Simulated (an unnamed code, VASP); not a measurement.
**GaSb in VASP and in the unnamed code**

File INCAR:

```
PREC = Accurate
ENCUT = 400
EDIFF = 1E-6
ISMEAR = 0
SIGMA = 0.05
LREAL = False
LASPH = True
NELM = 120
ALGO = Normal
ISIF = 2
LWAVE = False
LCHARG = True
LDIPOL = True
IDIPOL = 3
DIPOL = 0.5 0.5 0.400
GGA = PE
IVDW = 12
LELF = True
LVHAR = True
LVACPOTAV = True
NBANDS = 26
GGA_COMPAT = False
NELMDL = -8
```

Contents of KPOINTS:

```
Automatic mesh
0
Gamma
  6 6 1
```

POSCAR

```
GaSb
1.0
    4.3491655765      0.0000000000      0.0000000000
   -2.1745827882      3.7664878745      0.0000000000
    0.0000000000      0.0000000000     18.9102903910
Ga Sb
2 2
Direct
    0.3333333333      0.6666666667      0.2752546411
    0.5000000000      1.0000000000      0.5610855345
    0.6666666667      0.3333333333      0.2379656741
    0.8333333333      0.6666666667      0.5237965674
```

Input for the unnamed code:

```yaml
crystal:
  lattice:
    - [4.3491655765, 0.0, 0.0]
    - [-2.1745827882, 3.7664878745, 0.0]
    - [0.0, 0.0, 18.910290391]
  atoms:
    - { symbol: Ga, position: [0.3333333333, 0.6666666667, 0.2752546411] }
    - { symbol: Sb, position: [0.6666666667, 0.3333333333, 0.2379656741] }
    - { symbol: Ga, position: [0.5, 1.0, 0.5610855345] }
    - { symbol: Sb, position: [0.8333333333, 0.6666666667, 0.5237965674] }
basis:
  ecutwfc: 420
kpoints:
  mp_grid: { grid: [6, 6, 1] }
hamiltonian:
  xc: pbe
  pseudopotentials: { kind: paw, paw: { folder: soft_1 } }
  dispersion: d3bj
scf:
  occupations: { method: gaussian, width: 0.05 }
output:
  forces: true
  eigenvalues: true
efield:
  axis: 3
  dipole_correction: true
  ramp_width: 0.04
```

Alike in both runs: task single point; functional PBE; dispersion D3(BJ); k mesh 6 × 6 × 1; occupations gaussian, width 0.05 eV; no spin polarisation.

|  | VASP | unnamed code |
| --- | --- | --- |
| version | VASP 6.6.1 | unnamed code |
| potentials or method | VASP PAW PBE potentials, release 64 (Ga_d, Sb), cutoff 400 eV | scalar-relativistic, plane waves, PAW |
| valence electrons in the cell | 36 | 56 |

The unnamed code gave:

* gap on the k mesh at the Fermi level (eV): 0.45
* least direct gap on the mesh (eV): 0.45
* rms of the force components (eV/Å): 0.029

**Question.** Estimate VASP's values.

**Answer.** gap on the k mesh at the Fermi level (eV): 0.43; least direct gap on the mesh (eV): 0.43; rms of the force components (eV/Å): 0.034.

VASP's potentials hold 36 valence electrons a cell and the unnamed code's 56, so a difference there can come from the potentials and not from the codes.

Neither program's run includes spin-orbit coupling.

Run times:

|  | VASP | unnamed code |
| --- | --- | --- |
| wall time | not given | 14 s |
| run on | 1 core | 1 thread |
| processor | Intel Xeon Platinum 8259CL (Skylake/Cascade Lake) | Arm Neoverse V2 |
| launch command | `mpirun -np 1 vasp_std > vasp.out` | `dft run input.yaml --threads 1 --pin off --max-ram 3072MiB --backend cpu --events-out ev --progress --plain --runs-dir out` |

Each time is that of a single run on a shared host, so it is rough. A run may also have computed things that aren't shown. The unnamed code was a development build.
